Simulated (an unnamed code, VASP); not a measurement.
## BaS in VASP and in the unnamed code

POSCAR

```
BaS
1.0
    0.0000000000      3.2119099263      3.2119099263
    3.2119099263      0.0000000000      3.2119099263
    3.2119099263      3.2119099263      0.0000000000
Ba S
1 1
Direct
    0.0000000000      0.0000000000      0.0000000000
    0.5000000000      0.5000000000      0.5000000000
```

Contents of INCAR.step1:

```
SYSTEM = BaS
  ALGO = Normal
  EDIFF = 1E-5
  ENCUT = 520
  GGA = PE
  ISIF = 2
  ISMEAR = 0
  LASPH = .TRUE.
  LREAL = .FALSE.
  LWAVE = .TRUE.
  NBANDS = 15
  NELM = 60
  PREC = Accurate
  SIGMA = 0.01
```

File INCAR.step2:

```
SYSTEM = BaS
  AEXX = 0.5
  ALGO = Normal
  EDIFF = 1E-6
  ENCUT = 520
  GGA = PE
  HFSCREEN = 0.3
  ISIF = 2
  ISMEAR = 0
  ISTART = 1
  LASPH = .TRUE.
  LCHARG = .TRUE.
  LELF = .TRUE.
  LHFCALC = .TRUE.
  LREAL = .FALSE.
  LVHAR = .TRUE.
  LWAVE = .FALSE.
  NBANDS = 15
  NELM = 60
  PREC = Accurate
  PRECFOCK = Normal
  SIGMA = 0.01
```

Contents of KPOINTS:

```
k-points
0
G
  4 4 4
  0 0 0
```

Input for the unnamed code:

```yaml
crystal:
  lattice:
    - [0.0, 3.2119099263, 3.2119099263]
    - [3.2119099263, 0.0, 3.2119099263]
    - [3.2119099263, 3.2119099263, 0.0]
  atoms:
    - { symbol: Ba, position: [0.0, 0.0, 0.0] }
    - { symbol: S, position: [0.5, 0.5, 0.5] }
kpoints:
  mp_grid: { grid: [4, 4, 4] }
hamiltonian:
  xc: { exchange: pbe, correlation: pbe, exx: { coeff: 0.5, omega: 0.3 } }
scf:
  occupations: { method: fixed }
  n_extra_bands: 4
output:
  forces: true
  stress: true
  eigenvalues: true
```

Alike in both runs: task single point; functional PBE-based screened hybrid with a share of 0.5 of exact exchange and HFSCREEN = 0.3; k mesh 4 × 4 × 4; no spin polarisation.

```csv
,VASP,unnamed code
version,VASP 6.6.1,unnamed code
potentials or method,"VASP PAW PBE potentials, release 64 (Ba_sv, S)",plane waves
plane-wave cutoff (eV),520,420
occupations,"gaussian, width 0.01 eV",fixed
valence electrons in the cell,16,16
```

```tsv
	VASP	unnamed code	unnamed code less VASP
gap on the k mesh at the Fermi level (eV)	3.59	3.67	+0.083
pressure (GPa)	-0.2	-0.6	-0.47
```

VASP's potentials were made for PBE, not for PBE-based screened hybrid. The unnamed code's warnings: stress exchange threshold loose, stress scf threshold loose.

The k mesh is coarse, so the values compare programs but aren't converged. Spin-orbit coupling is off throughout.

Run times:

|  | VASP | unnamed code |
| --- | --- | --- |
| wall time | not given | 11 s |
| run on | 1 core | 4 threads |
| processor | AMD EPYC 7R13 (Zen 3) | not recorded |
| launch command | `mpirun -np 1 vasp_std > vasp.out` | `dft run input.yaml --threads 4 --pin off --max-ram 3686MiB --backend cpu --events-out ev --progress --plain --runs-dir out` |

Each time is that of a single run on a host shared with other jobs, which can slow it. A run may also have computed things that aren't shown. The unnamed code was a development build.
